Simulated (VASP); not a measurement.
Input of a VASP 6.6.1 run:

POSCAR

```
NaI
1.0
    5.6873157835      0.0000000000      0.0000000000
   -2.8436578918      4.6908189980      0.0000000000
    0.0000000000      0.0000000000      6.4591494862
Na I
2 2
Direct
    0.3312712501      0.6625425002     -0.0625008432
    0.6687287499      0.3374574998      0.4374991568
    0.3279488318      0.6558976636      0.4375008432
    0.6720511682      0.3441023364      0.9375008432
```

The input INCAR.step1:

```
PREC = Accurate
ENCUT = 520
ISMEAR = 0
SIGMA = 0.01
LREAL = F
LASPH = T
NELM = 80
NBANDS = 22
GGA = PE
ALGO = Normal
EDIFF = 1E-4
LWAVE = T
LCHARG = F
```

File INCAR.step2:

```
PREC = Accurate
ENCUT = 520
EDIFF = 1E-6
ISMEAR = 0
SIGMA = 0.01
LREAL = F
LASPH = T
NELM = 80
ALGO = Normal
ISIF = 2
LWAVE = F
LCHARG = F
METAGGA = R2SCAN
LMIXTAU = T
NBANDS = 22
ISTART = 1
```

Contents of KPOINTS:

```
regular mesh
0
Gamma
  6 6 4
```

Potentials or basis: VASP PAW PBE potentials, release 64 (Na_pv, I).

Run with:

```sh
$ cat potpaw_PBE.64/Na_pv/POTCAR potpaw_PBE.64/I/POTCAR > POTCAR
$ cp INCAR.step1 INCAR
$ mpirun -np 1 vasp_std > vasp.out
$ cp INCAR.step2 INCAR
$ mpirun -np 1 vasp_std > vasp.out
```

(1) Estimate the band gap on the k mesh.

(2) What does it give for the pressure?

Results:

(1) 4.15 eV.

(2) -0.6 GPa.

Caveat: the cell differs from its parent crystal (uniaxial x strain +5.0%); the structure was generated, so it needn't be the stable form of NaI; the PAW data sets were made with another functional, which shifts forces and pressure a little; spin-orbit coupling is left out, which moves the levels of the heavy elements.

Cost: the r2SCAN single point behind this (4 atoms in its input) took 14 min of wall time on one MPI rank of Intel Xeon 8259CL. The host was shared with other jobs, which can slow a run.
